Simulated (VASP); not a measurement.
# HfCl2F2 (Cmmm) in VASP: further runs

The runs below take HfCl2F2 through single point, relaxation of cell and atoms, with PBE.

Everything below comes from runs of VASP 6.6.1. Logs are shortened: lines on timing, memory, paths and dates and some standing lists are left out, and cuts for length are marked.

## 1. The cell of the first run

Symmetry: Cmmm, No. 65, orthorhombic system. Conventional cell: a = 7.627 Å, b = 8.589 Å, c = 3.735 Å, α = 90.00°, β = 90.00°, γ = 90.00°. Within 2.6 Å of Hf (site symmetry mmm) lie 2 F at 1.94 Å and 4 Cl at 2.54 Å. Within 3.5 Å of Cl (site symmetry 2mm) lie 2 Hf at 2.54 Å and 4 F at 3.19 Å and 1 Cl at 3.45 Å. F (site symmetry m2m) has 1 Hf at 1.94 Å within 2.6 Å.

## 2. Single point, PBE

Contents of INCAR:

```
SYSTEM = HfCl2F2
ALGO     = Normal         ! electronic algorithm
EDIFF    = 1E-6           ! SCF threshold, eV
ENCUT    = 600            ! plane-wave cutoff, eV
GGA      = PE             ! functional
GGA_COMPAT= .FALSE.      
ISIF     = 2              ! what is computed and relaxed
ISMEAR   = 0              ! smearing method
LASPH    = .TRUE.         ! aspherical terms in the spheres
LCHARG   = .TRUE.         ! write CHGCAR
LELF     = .TRUE.         ! ELF
LREAL    = .FALSE.        ! projectors in reciprocal space
LVHAR    = .TRUE.       
LWAVE    = .FALSE.        ! write WAVECAR
NBANDS   = 49             ! bands
NELM     = 120            ! most SCF steps
PREC     = Accurate       ! precision mode
SIGMA    = 0.1            ! smearing width, eV
```

Contents of KPOINTS:

```
k-points
0
G
  4 4 2
  0 0 0
```

Contents of POSCAR:

```
HfCl2F2
1.0
    0.0000000000      0.0000000000      3.7350546824
    3.8133836296     -4.2947071693      0.0000000000
    7.6267672592      8.5894143386      0.0000000000
Hf Cl F
2 4 4
Direct
    0.0000000000      1.0000000000      0.5000000000
    0.0000000000      0.0000000000      0.0000000000
    0.5000000000      0.2259135241      0.1129567621
    0.5000000000      0.2259135241      0.6129567621
    0.5000000000      0.7740864759      0.3870432379
    0.5000000000      0.7740864759      0.8870432379
    0.0000000000      0.7746238364      0.1126880818
    0.0000000000      0.7746238364      0.6126880818
    0.0000000000      0.2253761636      0.3873119182
    0.0000000000      0.2253761636      0.8873119182
```

Potentials or basis: VASP PAW PBE potentials, release 64 (Hf_pv, Cl, F).

Command:

```bash
> cat potpaw_PBE.64/Hf_pv/POTCAR potpaw_PBE.64/Cl/POTCAR potpaw_PBE.64/F/POTCAR > POTCAR
> mpirun -np 1 vasp_std > vasp.out
```

OUTCAR:

```text
SYSTEM = HfCl2F2
   EDIFF = 1E-6
   ENCUT = 600
   GGA = PE
   ISIF = 2
   ISMEAR = 0
   LASPH = .TRUE.
   LREAL = .FALSE.
   NELM = 120
   PREC = Accurate

 ion  position               nearest neighbor table
   1  0.000  0.000  0.500-   8 1.94   9 1.94   4 2.54   5 2.54   4 2.54   5 2.54
   2  0.000  0.000  0.000-   7 1.94  10 1.94   3 2.54   6 2.54   3 2.54   6 2.54
   3  0.500  0.226  0.113-   2 2.54   2 2.54
   4  0.500  0.226  0.613-   1 2.54   1 2.54
   5  0.500  0.774  0.387-   1 2.54   1 2.54
   6  0.500  0.774  0.887-   2 2.54   2 2.54
   7  0.000  0.775  0.113-   2 1.94
   8  0.000  0.775  0.613-   1 1.94
   9  0.000  0.225  0.387-   1 1.94
  10  0.000  0.225  0.887-   2 1.94

  LATTYP: Found a simple monoclinic cell.
 ALAT       =     5.7433791775
 B/A-ratio  =     0.6503235407
 C/A-ratio  =     2.0000000000
 COS(beta)  =    -0.1183098018

  Lattice vectors:

 A1 = (   3.8133836296,  -4.2947071693,   0.0000000000)
 A2 = (   0.0000000000,   0.0000000000,  -3.7350546824)
 A3 = (   7.6267672592,   8.5894143386,   0.0000000000)

Analysis of symmetry for initial positions (statically):
=====================================================================
 Subroutine PRICEL returns following result:

  LATTYP: Found a base centered orthorhombic cell.
 ALAT       =     7.6267672592
 B/A-ratio  =     1.1262195432
 C/A-ratio  =     0.4897297315

  Lattice vectors:

 A1 = (   3.8133836296,  -4.2947071693,   0.0000000000)
 A2 = (   3.8133836296,   4.2947071693,   0.0000000000)
 A3 = (   0.0000000000,   0.0000000000,   3.7350546824)

   2 primitive cells build up your supercell.

 Routine SETGRP: Setting up the symmetry group for a
 simple monoclinic supercell.

 Subroutine GETGRP returns: Found  4 space group operations
 (whereof  4 operations were pure point group operations)
 out of a pool of  4 trial point group operations.

The static configuration has the point symmetry C_2h.

Analysis of symmetry for dynamics (positions and initial velocities):
=====================================================================
 Subroutine PRICEL returns following result:

  LATTYP: Found a base centered orthorhombic cell.
 ALAT       =     7.6267672592
 B/A-ratio  =     1.1262195432
 C/A-ratio  =     0.4897297315

  Lattice vectors:

 A1 = (   3.8133836296,  -4.2947071693,   0.0000000000)
 A2 = (   3.8133836296,   4.2947071693,   0.0000000000)
 A3 = (   0.0000000000,   0.0000000000,   3.7350546824)

   2 primitive cells build up your supercell.

 Routine SETGRP: Setting up the symmetry group for a
 simple monoclinic supercell.

 Subroutine GETGRP returns: Found  4 space group operations
 (whereof  4 operations were pure point group operations)
 out of a pool of  4 trial point group operations.

The dynamic configuration has the point symmetry C_2h.

 Subroutine INISYM returns: Found  4 space group operations
 (whereof  4 operations are pure point group operations),
 and found     2 'primitive' translations

----------------------------------------------------------------------------------------

                                     Primitive cell

  volume of cell :     122.3407

  direct lattice vectors                    reciprocal lattice vectors
     3.813383630 -4.294707169  0.000000000     0.131117152 -0.116422373  0.000000000
     3.813383630  4.294707169  0.000000000     0.131117152  0.116422373  0.000000000
     0.000000000  0.000000000  3.735054682     0.000000000  0.000000000  0.267733697

  length of vectors
     5.743379177  5.743379177  3.735054682     0.175345021  0.175345021  0.267733697

[... 38 lines left out ...]
|           W    W    AA    RRRRR   N    N  II  N    N   GGGG   !!!           |
|           W    W   A  A   R    R  NN   N  II  NN   N  G    G  !!!           |
|           W    W  A    A  R    R  N N  N  II  N N  N  G       !!!           |
|           W WW W  AAAAAA  RRRRR   N  N N  II  N  N N  G  GGG   !            |
|           WW  WW  A    A  R   R   N   NN  II  N   NN  G    G                |
|           W    W  A    A  R    R  N    N  II  N    N   GGGG   !!!           |
|                                                                             |
|     Your reciprocal lattice and k-lattice belong to different lattice       |
|     classes:                                                                |
|                                                                             |
|        The reciprocal lattice is simple monoclinic,                         |
|        whereas your k-lattice is base centered orthorhombic.                |
|                                                                             |
|     Results are often still useful ...                                      |
|                                                                             |
 -----------------------------------------------------------------------------

 Subroutine IBZKPT returns following result:
 ===========================================

 Found     18 irreducible k-points:

 Following reciprocal coordinates:
            Coordinates               Weight
  0.000000  0.000000  0.000000      1.000000
  0.250000  0.000000  0.000000      2.000000
  0.500000  0.000000  0.000000      1.000000
  0.000000  0.250000  0.000000      2.000000
  0.250000  0.250000  0.000000      4.000000
  0.500000  0.250000  0.000000      2.000000
[... 10 lines left out ...]
  0.250000  0.500000  0.500000      2.000000
  0.500000  0.500000  0.500000      1.000000
   k-points           NKPTS =     18   k-points in BZ     NKDIM =     18   number of bands    NBANDS=     49
   number of dos      NEDOS =    301   number of ions     NIONS =     10
   total plane-waves  NPLWV = 138240
   dimension x,y,z NGX =    30 NGY =   48 NGZ =   96
   dimension x,y,z NGXF=    60 NGYF=   96 NGZF=  192
   ions per type =               2   4   4
   NGX,Y,Z   is equivalent  to a cutoff of  13.35, 13.89, 13.89 a.u.
   NGXF,Y,Z  is equivalent  to a cutoff of  26.71, 27.79, 27.79 a.u.
 SYSTEM =  HfCl2F2
   PREC   = accura    normal or accurate (medium, high low for compatibility)
   ISTART =      0    job   : 0-new  1-cont  2-samecut
   ICHARG =      2    charge: 1-file 2-atom 10-const
   ISPIN  =      1    spin polarized calculation?
   LNONCOLLINEAR =      F non collinear calculations
   LSORBIT =      F    spin-orbit coupling
   LASPH  =      T    aspherical Exc in radial PAW
   ENCUT  =  600.0 eV  44.10 Ry    6.64 a.u.   7.46 11.47 22.94*2*pi/ulx,y,z
   NELM   =    120;   NELMIN=  2; NELMDL= -5     # of ELM steps
   EDIFF  = 0.1E-05   stopping-criterion for ELM
   LREAL  =      F    real-space projection
   EDIFFG = 0.1E-04   stopping-criterion for IOM
   NSW    =      0    number of steps for IOM
   IBRION =     -1    ionic relax: 0-MD 1-quasi-New 2-CG
   NFREE  =      0    steps in history (QN), initial steepest desc. (CG)
   ISIF   =      2    stress and relaxation
   ISYM   =      2    0-nonsym 1-usesym 2-fastsym
   POTIM  = 0.5000    time-step for ionic-motion
   TEBEG  =    0.0;   TEEND  =   0.0 temperature during run
   PSTRESS=    0.0 pullay stress
   NELECT =      76.0000    total number of electrons
   NUPDOWN=      -1.0000    fix difference up-down
   EMIN   =  10.00;   EMAX   =-10.00  energy-range for DOS
   EFERMI =   0.00;   METHOD = LEGACY
   ISMEAR =     0;   SIGMA  =   0.10  broadening in eV -4-tet -1-fermi 0-gaus
   EFERMI_NEDOS =   21; number of points for ismear=-14 and -15
   IALGO  =     38    algorithm
   IMIX   =      4    mixing-type and parameters
     AMIX     =   0.40;   BMIX     =  1.00
     AMIX_MAG =   1.60;   BMIX_MAG =  1.00
  volume/ion in A,a.u.               =      24.47       165.12
  Fermi-wavevector in a.u.,A,eV,Ry     =   1.108696  2.095131 16.724365  1.229206
  Thomas-Fermi vector in A             =   2.245226
   LORBIT       =      0    0 simple, 1 ext, 2 COOP (PROOUT), +10 PAW based schemes
   GGA     = PE    functional components
   LHFCALC =     F    Hartree Fock is set to
   AEXX    =    0.0000 exact exchange contribution
   IVDW    =     0    specifies the selected vdW correction
   LEPSILON=     F    determine dielectric tensor
   LRPA    =     F    only Hartree local field effects (RPA)
 non-spin polarized calculation
 Gauss-broadening in eV      SIGMA  =   0.10
  energy-cutoff  :      600.00
  volume of cell :      244.68
 maximum number of plane-waves:      8194
 NGX is ok and might be reduce to    30
   NGX = 15   NGY = 23   NGZ = 45

 number of electron      75.9999992 magnetization

 Free energy of the ion-electron system (eV)
  ---------------------------------------------------
  ext. energy  EPLUGINS =         0.00000000
  ---------------------------------------------------
  free energy    TOTEN  =       -61.02453356 eV

  energy without entropy =      -61.02453356  energy(sigma->0) =      -61.02453356

 E-fermi :  -2.0700     XC(G=0):  -7.7676

 val. band max:       -2.5507624025   @ k =   0.5000   0.5000   0.0000
 cond. band min:       0.9142746864   @ k =   0.0000   0.0000   0.0000
 fundamental gap:      3.4650370889
 Fermi energy:        -2.0700469856

 k-point     1 :       0.0000    0.0000    0.0000
  band No.  band energies     occupation
      1     -31.9577      2.00000
      2     -31.9574      2.00000
      3     -31.8902      2.00000
      4     -31.8901      2.00000
      5     -31.7907      2.00000
      6     -31.7907      2.00000
[... 925 lines left out ...]
     48       5.6956      0.00000
     49       6.9790      0.00000

------------------------ aborting loop because EDIFF is reached ----------------------------------------

  FORCE on cell =-STRESS in cart. coord.  units (eV):
  Direction    XX          YY          ZZ          XY          YZ          ZX
  --------------------------------------------------------------------------------------
  -------------------------------------------------------------------------------------
  Total       -0.8973030     -1.6911059     -0.9665846     -0.0000127      0.0000000      0.0000000
  in kB       -5.8755520    -11.0733843     -6.3292094     -0.0000830      0.0000000      0.0000000
  external PRESSURE =      -7.7593819 kB  Pullay stress =       0.0000000 kB

 VOLUME and BASIS-vectors are now :
 -----------------------------------------------------------------------------
  energy-cutoff  :      600.00
  volume of cell :      244.68
      direct lattice vectors                 reciprocal lattice vectors
     0.000000000  0.000000000  3.735054682     0.000000000  0.000000000  0.267733697
     3.813383630 -4.294707169  0.000000000     0.131117152 -0.116422373  0.000000000
     7.626767259  8.589414339  0.000000000     0.065558576  0.058211187  0.000000000

 POSITION                                       TOTAL-FORCE (eV/Angst)
 -----------------------------------------------------------------------------------
      3.81338      4.29471      0.00000        -0.000000      0.000000      0.000000
      0.00000      0.00000      0.00000        -0.000000      0.000000      0.000000
      1.72299      0.00000      1.86753        -0.088350     -0.000002      0.000000
      5.53637      4.29471      1.86753        -0.088350     -0.000002      0.000000
      5.90378     -0.00000      1.86753         0.088350      0.000002     -0.000000
      9.71716      4.29471      1.86753         0.088350      0.000002     -0.000000
      3.81338     -2.35886      0.00000        -0.000000     -0.190328     -0.000000
      7.62677      1.93585      0.00000        -0.000000     -0.190328     -0.000000
      3.81338      2.35886      0.00000         0.000000      0.190328     -0.000000
      7.62677      6.65357      0.00000         0.000000      0.190328      0.000000
 -----------------------------------------------------------------------------------
    total drift:                                0.000000      0.000000      0.000000

  FREE ENERGIE OF THE ION-ELECTRON SYSTEM (eV)
  ---------------------------------------------------
  free  energy   TOTEN  =       -61.0245335565 eV

  energy  without entropy=      -61.0245335565  energy(sigma->0) =      -61.02453356
```

It took 7.4 min on 1 thread of Oxide Virtual Turin-like, shared host; peak memory 0.44 GiB.

Results:

| Quantity | Value |
| --- | --- |
| Free energy | -61.0245 eV |
| Pressure | -0.8 GPa |
| Largest force | 0.190 eV/Å |
| Band gap on the k mesh | 3.47 eV |

Forces in eV/Å, atoms in the order of the input:
```
Hf   0.000  0.000  0.000
Hf   0.000  0.000  0.000
Cl  -0.088  0.000  0.000
Cl  -0.088  0.000  0.000
Cl   0.088  0.000  0.000
Cl   0.088  0.000  0.000
F    0.000 -0.190  0.000
F    0.000 -0.190  0.000
F    0.000  0.190  0.000
F    0.000  0.190  0.000
```

Stress tensor (GPa, compression positive):
```
-0.59  0.00  0.00
 0.00 -1.11  0.00
 0.00  0.00 -0.63
```

Levels at points of the mesh, in eV from the valence-band top:
```tsv
k point	band 34	band 35	band 36	band 37	band 38	band 39	band 40	band 41	band 42	band 43
(0.00, 0.00, 0.00)	-0.36	-0.34	-0.25	-0.08	0.00	3.47	3.55	6.17	6.18	6.42
(0.50, 0.00, 0.00)	-0.83	-0.49	-0.28	-0.12	-0.05	5.28	5.31	5.68	5.77	5.94
(0.00, 0.50, 0.00)	-0.55	-0.48	-0.36	-0.11	-0.08	3.52	3.55	6.18	6.20	6.42
(0.50, 0.50, 0.00)	-0.76	-0.28	-0.13	-0.05	0.00	5.31	5.31	5.60	5.68	5.82
(0.00, 0.00, 0.50)	-0.52	-0.33	-0.33	-0.03	-0.03	3.51	3.51	6.18	6.18	6.42
(0.50, 0.00, 0.50)	-0.89	-0.39	-0.39	-0.08	-0.08	5.30	5.30	5.73	5.73	6.00
(0.00, 0.50, 0.50)	-0.59	-0.52	-0.52	-0.08	-0.08	3.54	3.54	6.19	6.19	6.46
(0.50, 0.50, 0.50)	-0.82	-0.22	-0.22	-0.02	-0.02	5.31	5.31	5.64	5.64	5.88
```

Caveat: the k points lie up to 0.42 Å⁻¹ apart; spin-orbit coupling is left out, which moves the levels of the heavy elements; this functional lacks dispersion, which binds layers or chains, so the pressure and a relaxed spacing across them are unreliable. A k mesh can miss the band edges.

## 3. Relaxation of cell and atoms, PBE

Contents of INCAR:

```
SYSTEM = HfCl2F2
PREC = Accurate
ENCUT = 600
EDIFF = 1E-7
ISMEAR = 0
SIGMA = 0.02
LREAL = .FALSE.
LASPH = .TRUE.
NELM = 120
ALGO = Normal
ISIF = 3
LWAVE = .FALSE.
LCHARG = .FALSE.
GGA = PE
IBRION = 2
NSW = 100
EDIFFG = -0.01
GGA_COMPAT = .FALSE.
NELMIN = 4
```

Contents of KPOINTS:

```
Automatic mesh
0
G
  4 4 6
  0 0 0
```

Contents of POSCAR:

```
HfCl2F2
1.0
    3.9741174154     -4.1354115673      0.0000000000
    3.9741174154      4.1354115673      0.0000000000
    0.0000000000      0.0000000000      3.7464628700
Hf Cl F
1 2 2
Direct
    0.0000000000      0.0000000000      0.0000000000
    0.2167534185      0.2167534185      0.5000000000
    0.7832465815      0.7832465815      0.5000000000
    0.7660625166      0.2339374834      0.0000000000
    0.2339374834      0.7660625166      0.0000000000
```

Potentials or basis: VASP PAW PBE potentials, release 64 (Hf_pv, Cl, F).

Command:

```bash
> cat potpaw_PBE.64/Hf_pv/POTCAR potpaw_PBE.64/Cl/POTCAR potpaw_PBE.64/F/POTCAR > POTCAR
> mpirun -np 1 vasp_std > vasp.out
```

Run time: 54 min. Hardware: 1 thread of Oxide Virtual Turin-like, shared host; peak memory 0.31 GiB.

Results (log left out):

```yaml
Free_energy: -30.5241 eV
Relaxed_volume: 23.25 Å³/atom
Relaxed_cell: a = 5.618 Å, b = 5.618 Å, c = 3.722 Å, α = 90.00°, β = 90.00°, γ = 98.37°
Space_group_after_relaxing_to_0.1_Å: Cmmm (No. 65)
Energy_gained_by_relaxing: 2.6 meV/atom
Ionic_steps: 52
Pressure_after_relaxing: 0.0 GPa
Largest_force_after_relaxing: 0.004 eV/Å
Band_gap_on_the_k_mesh: 3.45 eV (least direct gap 3.45 eV)
```

Forces in eV/Å, atoms in the order of the input:
```
Hf   0.000  0.000  0.000
Cl  -0.004  0.000  0.000
Cl   0.004  0.000  0.000
F    0.000  0.004  0.000
F    0.000 -0.004  0.000
```

The path:
| step | energy change (eV) | largest force (eV/Å) | pressure (GPa) | volume (Å³) |
| --- | --- | --- | --- | --- |
| 1 | 0.0000 | 0.1794 | -0.91 | 123.14 |
| 3 | -0.0040 | 0.0816 | -0.08 | 122.07 |
| 5 | -0.0050 | 0.0615 | -0.03 | 121.68 |
| 7 | -0.0058 | 0.0263 | -0.02 | 121.12 |
| 9 | -0.0059 | 0.0109 | -0.01 | 120.87 |
| 11 | -0.0074 | 0.0174 | -0.06 | 120.07 |
| 13 | -0.0113 | 0.0905 | -0.20 | 116.44 |
| 15 | -0.0117 | 0.0091 | 0.01 | 115.97 |
| 17 | -0.0117 | 0.0013 | 0.04 | 115.87 |
| 19 | -0.0118 | 0.0326 | 0.14 | 115.37 |
| 21 | -0.0119 | 0.0232 | 0.09 | 115.45 |
| 23 | -0.0119 | 0.0921 | -0.11 | 115.30 |
| 25 | -0.0120 | 0.0503 | -0.02 | 115.35 |
| 27 | -0.0122 | 0.0283 | -0.04 | 115.13 |
| 29 | -0.0122 | 0.0159 | -0.01 | 115.14 |
| 31 | -0.0123 | 0.0211 | 0.14 | 114.90 |
| 33 | -0.0123 | 0.0063 | 0.10 | 114.95 |
| 35 | -0.0124 | 0.0256 | 0.06 | 114.93 |
| 37 | -0.0125 | 0.0267 | 0.01 | 115.07 |
| 39 | -0.0127 | 0.0280 | -0.03 | 115.27 |
| 41 | -0.0127 | 0.0169 | 0.04 | 115.33 |
| 43 | -0.0128 | 0.0107 | 0.03 | 115.46 |
| 45 | -0.0128 | 0.0363 | -0.12 | 116.12 |
| 47 | -0.0129 | 0.0211 | -0.05 | 115.88 |
| 49 | -0.0129 | 0.0198 | 0.02 | 116.16 |
| 51 | -0.0129 | 0.0134 | 0.00 | 116.13 |
| 52 | -0.0130 | 0.0044 | 0.02 | 116.24 |

Final structure:
```yaml
crystal:
  lattice:
    - [3.67233, -4.25222, 0.00000]
    - [3.67233, 4.25222, 0.00000]
    - [0.00000, 0.00000, 3.72203]
  atoms:
    - { symbol: Hf, position: [0.00000, 0.00000, 0.00000] }
    - { symbol: Cl, position: [0.23355, 0.23355, 0.50000] }
    - { symbol: Cl, position: [0.76645, 0.76645, 0.50000] }
    - { symbol: F, position: [0.77311, 0.22689, 0.00000] }
    - { symbol: F, position: [0.22689, 0.77311, 0.00000] }
```

Levels at points of the mesh, in eV from the valence-band top:
```
           k point  band 17  band 18  band 19  band 20  band 21  band 22
(0.00, 0.00, 0.00)    -0.30    -0.24    -0.01     3.45     6.20     6.48
(0.50, 0.00, 0.00)    -0.57    -0.38    -0.12     3.57     6.21     6.45
(0.50, 0.50, 0.00)    -0.68    -0.43    -0.15     3.51     6.24     6.55
(0.00, 0.00, 0.50)    -0.98    -0.53    -0.19     5.31     5.82     6.09
(0.50, 0.00, 0.50)    -0.85    -0.29    -0.07     5.34     5.70     5.98
(0.50, 0.50, 0.50)    -0.80    -0.13     0.00     5.34     5.60     5.82
```

Caveat: spin-orbit coupling is left out, which moves the levels of the heavy elements; this functional lacks dispersion, which binds layers or chains, so the pressure and a relaxed spacing across them are unreliable.
